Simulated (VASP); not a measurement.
# Pt (I4/mmm) in VASP: notebook

The runs below take Pt through single point, with PBEsol.

Program: VASP 6.6.1. These are calculated values, not measurements. Logs are shortened: lines on timing, memory, paths and dates and some standing lists are left out, and cuts for length are marked.

## (1) The cell of the first run

The structure is tetragonal, space group I4/mmm (No. 139). Conventional cell: a = 3.327 Å, b = 3.327 Å, c = 3.010 Å, α = 90.00°, β = 90.00°, γ = 90.00°. Pt (site symmetry 4/mmm) has 14 Pt at 2.79 to 3.33 Å within 3.7 Å.

## (2) Single point, PBEsol (strain +0.050 along x and y, -0.050 along z)

INCAR

```
SYSTEM = Pt
PREC = Accurate
ENCUT = 500
EDIFF = 1E-6
ISMEAR = 0
SIGMA = 0.15
LREAL = .False.
LASPH = .True.
NELM = 120
ALGO = Normal
ISIF = 2
LWAVE = .False.
LCHARG = .False.
GGA = PS
NBANDS = 11
GGA_COMPAT = .False.
```

KPOINTS

```
Automatic mesh
0
Gamma
  22 22 22
  0 0 0
```

POSCAR

```
Pt
1.0
   -1.6634310000      1.6634310000      1.5050090000
    1.6634310000     -1.6634310000      1.5050090000
    1.6634310000      1.6634310000     -1.5050090000
Pt
1
Direct
    0.0000000000      0.0000000000      0.0000000000
```

Potentials or basis: VASP PAW PBE potentials, release 64 (Pt).

Started as:

```
$ cat potpaw_PBE.64/Pt/POTCAR > POTCAR
$ mpirun -np 1 vasp_std > vasp.out
```

OUTCAR:

```text
SYSTEM = Pt
   PREC = Accurate
   ENCUT = 500
   EDIFF = 1E-6
   ISMEAR = 0
   LREAL = .False.
   LASPH = .True.
   NELM = 120
   ISIF = 2
   GGA = PS

 ion  position               nearest neighbor table
   1  0.000  0.000  0.000-

  LATTYP: Found a body centered tetragonal cell.
 ALAT       =     3.3268620000
 C/A-ratio  =     0.9047619048

  Lattice vectors:

 A1 = (  -1.6634310000,   1.6634310000,   1.5050090000)
 A2 = (   1.6634310000,  -1.6634310000,   1.5050090000)
 A3 = (   1.6634310000,   1.6634310000,  -1.5050090000)

Analysis of symmetry for initial positions (statically):
=====================================================================
 Subroutine PRICEL returns:
 Original cell was already a primitive cell.

 Routine SETGRP: Setting up the symmetry group for a
 body centered tetragonal supercell.

 Subroutine GETGRP returns: Found 16 space group operations
 (whereof 16 operations were pure point group operations)
 out of a pool of 16 trial point group operations.

The static configuration has the point symmetry D_4h.

Analysis of symmetry for dynamics (positions and initial velocities):
=====================================================================
 Subroutine PRICEL returns:
 Original cell was already a primitive cell.

 Routine SETGRP: Setting up the symmetry group for a
 body centered tetragonal supercell.

 Subroutine GETGRP returns: Found 16 space group operations
 (whereof 16 operations were pure point group operations)
 out of a pool of 16 trial point group operations.

The dynamic configuration has the point symmetry D_4h.

 Subroutine INISYM returns: Found 16 space group operations
 (whereof 16 operations are pure point group operations),
 and found     1 'primitive' translations

----------------------------------------------------------------------------------------

                                     Primitive cell

  volume of cell :      16.6575

  direct lattice vectors                    reciprocal lattice vectors
    -1.663431000  1.663431000  1.505009000     0.000000000  0.300583553  0.332223927
     1.663431000 -1.663431000  1.505009000     0.300583553  0.000000000  0.332223927
     1.663431000  1.663431000 -1.505009000     0.300583553  0.300583553  0.000000000

  length of vectors
     2.792679264  2.792679264  2.792679264     0.448021439  0.448021439  0.425089337

  position of ions in fractional coordinates (direct lattice)
     0.000000000  0.000000000  0.000000000

  ion indices of the primitive-cell ions
   primitive index   ion index
                 1           1

----------------------------------------------------------------------------------------

 KPOINTS: Automatic mesh

Automatic generation of k-mesh.
 Grid dimensions read from file:
 generate k-points for:   22   22   22

 Generating k-lattice:

  Cartesian coordinates                     Fractional coordinates (reciprocal lattice)
     0.000000000  0.013662889  0.015101088     0.045454545 -0.000000000  0.000000000
     0.013662889  0.000000000  0.015101088    -0.000000000  0.045454545  0.000000000
     0.013662889  0.013662889  0.000000000     0.000000000  0.000000000  0.045454545

  Length of vectors
     0.020364611  0.020364611  0.019322243

  Shift w.r.t. Gamma in fractional coordinates (k-lattice)
     0.000000000  0.000000000  0.000000000

 Subroutine IBZKPT returns following result:
 ===========================================

 Found    834 irreducible k-points:

 Following reciprocal coordinates:
            Coordinates               Weight
  0.000000  0.000000  0.000000      1.000000
  0.045455  0.000000  0.000000      8.000000
  0.090909  0.000000  0.000000      8.000000
  0.136364 -0.000000  0.000000      8.000000
  0.181818 -0.000000  0.000000      8.000000
  0.227273  0.000000 -0.000000      8.000000
[... 16 lines left out ...]
  0.500000  0.045455  0.000000     16.000000
 -0.454545  0.045455  0.000000     16.000000
 [... further k-points ...]
   k-points           NKPTS =    834   k-points in BZ     NKDIM =    834   number of bands    NBANDS=     11
   number of dos      NEDOS =    301   number of ions     NIONS =      1
   total plane-waves  NPLWV =   8000
   dimension x,y,z NGX =    20 NGY =   20 NGZ =   20
   dimension x,y,z NGXF=    40 NGYF=   40 NGZF=   40
   ions per type =               1
   NGX,Y,Z   is equivalent  to a cutoff of  11.91, 11.91, 11.91 a.u.
   NGXF,Y,Z  is equivalent  to a cutoff of  23.81, 23.81, 23.81 a.u.
 SYSTEM =  Pt
   PREC   = accura    normal or accurate (medium, high low for compatibility)
   ISTART =      0    job   : 0-new  1-cont  2-samecut
   ICHARG =      2    charge: 1-file 2-atom 10-const
   ISPIN  =      1    spin polarized calculation?
   LNONCOLLINEAR =      F non collinear calculations
   LSORBIT =      F    spin-orbit coupling
   LASPH  =      T    aspherical Exc in radial PAW
   ENCUT  =  500.0 eV  36.75 Ry    6.06 a.u.   5.09  5.09  5.09*2*pi/ulx,y,z
   NELM   =    120;   NELMIN=  2; NELMDL= -5     # of ELM steps
   EDIFF  = 0.1E-05   stopping-criterion for ELM
   LREAL  =      F    real-space projection
   EDIFFG = 0.1E-04   stopping-criterion for IOM
   NSW    =      0    number of steps for IOM
   IBRION =     -1    ionic relax: 0-MD 1-quasi-New 2-CG
   NFREE  =      0    steps in history (QN), initial steepest desc. (CG)
   ISIF   =      2    stress and relaxation
   ISYM   =      2    0-nonsym 1-usesym 2-fastsym
   POTIM  = 0.5000    time-step for ionic-motion
   TEBEG  =    0.0;   TEEND  =   0.0 temperature during run
   PSTRESS=    0.0 pullay stress
   NELECT =      10.0000    total number of electrons
   NUPDOWN=      -1.0000    fix difference up-down
   EMIN   =  10.00;   EMAX   =-10.00  energy-range for DOS
   EFERMI =   0.00;   METHOD = LEGACY
   ISMEAR =     0;   SIGMA  =   0.15  broadening in eV -4-tet -1-fermi 0-gaus
   EFERMI_NEDOS =   21; number of points for ismear=-14 and -15
   IALGO  =     38    algorithm
   IMIX   =      4    mixing-type and parameters
     AMIX     =   0.40;   BMIX     =  1.00
     AMIX_MAG =   1.60;   BMIX_MAG =  1.00
  volume/ion in A,a.u.               =      16.66       112.41
  Fermi-wavevector in a.u.,A,eV,Ry     =   1.381037  2.609781 25.949886  1.907263
  Thomas-Fermi vector in A             =   2.505858
   LORBIT       =      0    0 simple, 1 ext, 2 COOP (PROOUT), +10 PAW based schemes
   GGA     = PS    functional components
   LHFCALC =     F    Hartree Fock is set to
   AEXX    =    0.0000 exact exchange contribution
   IVDW    =     0    specifies the selected vdW correction
   LEPSILON=     F    determine dielectric tensor
   LRPA    =     F    only Hartree local field effects (RPA)
 non-spin polarized calculation
 Gauss-broadening in eV      SIGMA  =   0.15
  energy-cutoff  :      500.00
  volume of cell :       16.66
 maximum number of plane-waves:       435
   NGX = 11   NGY = 11   NGZ = 11

 number of electron      10.0000000 magnetization

 number of electron       9.9999999 magnetization

 Free energy of the ion-electron system (eV)
  ---------------------------------------------------
  ext. energy  EPLUGINS =         0.00000000
  ---------------------------------------------------
  free energy    TOTEN  =        -6.78615046 eV

  energy without entropy =       -6.77113537  energy(sigma->0) =       -6.77864292

 E-fermi :   9.1425     XC(G=0): -13.0394

 val. band max:        9.1407689794   @ k =   0.3182   0.2273  -0.0000
 cond. band min:       9.1428748410   @ k =  -0.2273  -0.2727   0.0455
 fundamental gap:      0.0021058616
 Fermi energy:         9.1425452461

 k-point     1 :       0.0000    0.0000    0.0000
  band No.  band energies     occupation
      1       0.0728      2.00000
      2       5.4035      2.00000
      3       6.2231      2.00000
      4       6.2231      2.00000
      5       7.5414      2.00000
      6       8.6454      2.00000
      7      25.5644      0.00000
      8      25.5644      0.00000
      9      27.6194      0.00000
     10      34.3466      0.00000
     11      34.3466      0.00000

 k-point     2 :       0.0455    0.0000    0.0000
  band No.  band energies     occupation
      1       0.1566      2.00000
      2       5.4239      2.00000
      3       6.2151      2.00000
      4       6.2293      2.00000
      5       7.5506      2.00000
      6       8.6096      2.00000
      7      25.6441      0.00000
      8      25.6861      0.00000
      9      27.5849      0.00000
     10      33.3008      0.00000
     11      34.1492      0.00000

 k-point     3 :       0.0909    0.0000    0.0000
  band No.  band energies     occupation
      1       0.4041      2.00000
      2       5.4513      2.00000
      3       6.1854      2.00000
      4       6.2850      2.00000
      5       7.5841      2.00000
      6       8.5157      2.00000
      7      25.8469      0.00000
      8      26.0439      0.00000
      9      27.4081      0.00000
     10      32.0859      0.00000
     11      33.5505      0.00000

 k-point     4 :       0.1364   -0.0000    0.0000
  band No.  band energies     occupation
      1       0.8016      2.00000
      2       5.4112      2.00000
      3       6.1247      2.00000
      4       6.4712      2.00000
      5       7.6559      2.00000
      6       8.3963      2.00000
      7      26.0448      0.00000
      8      26.6153      0.00000
      9      26.8940      0.00000
     10      31.2916      0.00000
     11      32.5719      0.00000
[... 239 lines left out ...]
 k-point    22 :       0.4545    0.0455    0.0000
  band No.  band energies     occupation
      1       3.0907      2.00000
      2       4.3570      2.00000
      3       7.9545      2.00000
      4       8.7782      1.99941
      5       9.3760      0.02770
      6      10.5073      0.00000
      7      15.3399      0.00000
      8      21.9772      0.00000
      9      23.5969      0.00000
     10      32.1010      0.00000
     11      32.7022      0.00000

 k-point    23 :       0.5000    0.0455    0.0000
  band No.  band energies     occupation
      1       3.0919      2.00000
      2       4.3605      2.00000
      3       8.0215      2.00000
      4       8.6493      2.00000
      5       9.3742      0.02893
      6      10.5024      0.00000
      7      15.4077      0.00000
      8      21.9896      0.00000
      9      23.5838      0.00000
     10      32.1513      0.00000
     11      32.6910      0.00000

 k-point    24 :      -0.4545    0.0455    0.0000
  band No.  band energies     occupation
      1       3.1079      2.00000
      2       4.4151      2.00000
      3       8.0632      2.00000
      4       8.2248      2.00000
      5       9.0422      1.65610
      6      10.0720      0.00000
      7      16.5040      0.00000
      8      22.2387      0.00000
      9      23.9935      0.00000
     10      31.9215      0.00000
     11      32.4312      0.00000

 [... further k-points ...]

------------------------ aborting loop because EDIFF is reached ----------------------------------------

  FORCE on cell =-STRESS in cart. coord.  units (eV):
  Direction    XX          YY          ZZ          XY          YZ          ZX
  --------------------------------------------------------------------------------------
  -------------------------------------------------------------------------------------
  Total       -1.8268882     -1.8268882     -2.7318008      0.0000000     -0.0000000      0.0000000
  in kB     -175.7170453   -175.7170453   -262.7549730      0.0000000     -0.0000000      0.0000000
  external PRESSURE =    -204.7296879 kB  Pullay stress =       0.0000000 kB

 VOLUME and BASIS-vectors are now :
 -----------------------------------------------------------------------------
  energy-cutoff  :      500.00
  volume of cell :       16.66
      direct lattice vectors                 reciprocal lattice vectors
    -1.663431000  1.663431000  1.505009000     0.000000000  0.300583553  0.332223927
     1.663431000 -1.663431000  1.505009000     0.300583553  0.000000000  0.332223927
     1.663431000  1.663431000 -1.505009000     0.300583553  0.300583553  0.000000000

 POSITION                                       TOTAL-FORCE (eV/Angst)
 -----------------------------------------------------------------------------------
      0.00000      0.00000      0.00000        -0.000000     -0.000000      0.000000
 -----------------------------------------------------------------------------------
    total drift:                                0.000000     -0.000000      0.000000

  FREE ENERGIE OF THE ION-ELECTRON SYSTEM (eV)
  ---------------------------------------------------
  free  energy   TOTEN  =        -6.7861504630 eV

  energy  without entropy=       -6.7711353750  energy(sigma->0) =       -6.77864292
```

It took 54 s on 1 thread of Intel Xeon (Emerald Rapids), shared host; peak memory 0.25 GiB.

Results:

| Item | Value |
| --- | --- |
| Free energy | -6.7862 eV |
| Pressure | -20.5 GPa |
| Band gap on the k mesh | zero (bands 5 and 6 overlap by 1.91 eV) |

Levels at points of the mesh, in eV from the Fermi level:
```csv
k point,band 3,band 4,band 5,band 6,band 7,band 8
"(0.00, 0.00, 0.00)",-2.92,-2.92,-1.60,-0.50,16.42,16.42
"(0.50, 0.00, 0.00)",-1.11,-0.18,0.58,0.87,6.10,12.81
"(0.50, 0.50, 0.00)",-1.85,-0.91,-0.05,0.77,5.25,14.05
"(0.50, 0.50, 0.50)",0.34,0.34,0.61,6.50,6.50,9.53
```

Caveat: the cell differs from its parent crystal (strain +0.050 along x and y, -0.050 along z); the stress differs along the axes, from -26 to -18 GPa; the PAW data sets were made with another functional, which shifts forces and pressure a little; spin-orbit coupling is left out, which moves the levels of the heavy elements.

## (3) Single point, PBEsol (strain +0.025 along x and y, -0.050 along z)

INCAR

```
SYSTEM = Pt
ALGO = Normal ; EDIFF = 1E-6
ENCUT = 500 ; GGA = PS
GGA_COMPAT = .False. ; ISIF = 2
ISMEAR = 0 ; LASPH = .True.
LCHARG = .False. ; LREAL = .False.
LWAVE = .False. ; NBANDS = 11
NELM = 120 ; PREC = Accurate
SIGMA = 0.15
```

KPOINTS

```
k-points
0
Gamma
  22 22 22
  0 0 0
```

POSCAR

```
Pt
1.0
   -1.6238255000      1.6238255000      1.5050090000
    1.6238255000     -1.6238255000      1.5050090000
    1.6238255000      1.6238255000     -1.5050090000
Pt
1
Direct
    0.0000000000      0.0000000000      0.0000000000
```

Potentials or basis: VASP PAW PBE potentials, release 64 (Pt).

Started as:

```
$ cat potpaw_PBE.64/Pt/POTCAR > POTCAR
$ mpirun -np 1 vasp_std > vasp.out
```

Wall time 77 s (1 thread of Intel Xeon 8481C, shared host); peak memory 0.24 GiB.

Results (log left out):

- Free energy: -6.8509 eV
- Pressure: -11.2 GPa
- Band gap on the k mesh: zero (bands 5 and 6 overlap by 2.13 eV)

Stress tensor (GPa, compression positive):
```
 -8.64   0.00   0.00
  0.00  -8.64   0.00
  0.00   0.00 -16.33
```

Levels at points of the mesh, in eV from the Fermi level:
```csv
k point,band 1,band 2,band 3,band 4,band 5,band 6,band 7,band 8,band 9,band 10
"(0.00, 0.00, 0.00)",-9.53,-3.88,-3.22,-3.22,-1.50,-0.61,16.59,16.59,18.16,26.33
"(0.50, 0.00, 0.00)",-6.53,-5.10,-1.13,-0.31,0.39,1.02,6.45,12.95,15.15,23.93
"(0.50, 0.50, 0.00)",-6.64,-4.39,-1.76,-0.88,-0.11,0.92,5.78,13.85,17.02,22.70
"(0.50, 0.50, 0.50)",-6.07,-6.05,0.44,0.44,0.66,6.84,6.84,9.17,12.43,18.09
```

Caveat: the cell differs from its parent crystal (strain +0.025 along x and y, -0.050 along z); the stress differs along the axes, from -16 to -9 GPa; the PAW data sets were made with another functional, which shifts forces and pressure a little; spin-orbit coupling is left out, which moves the levels of the heavy elements.
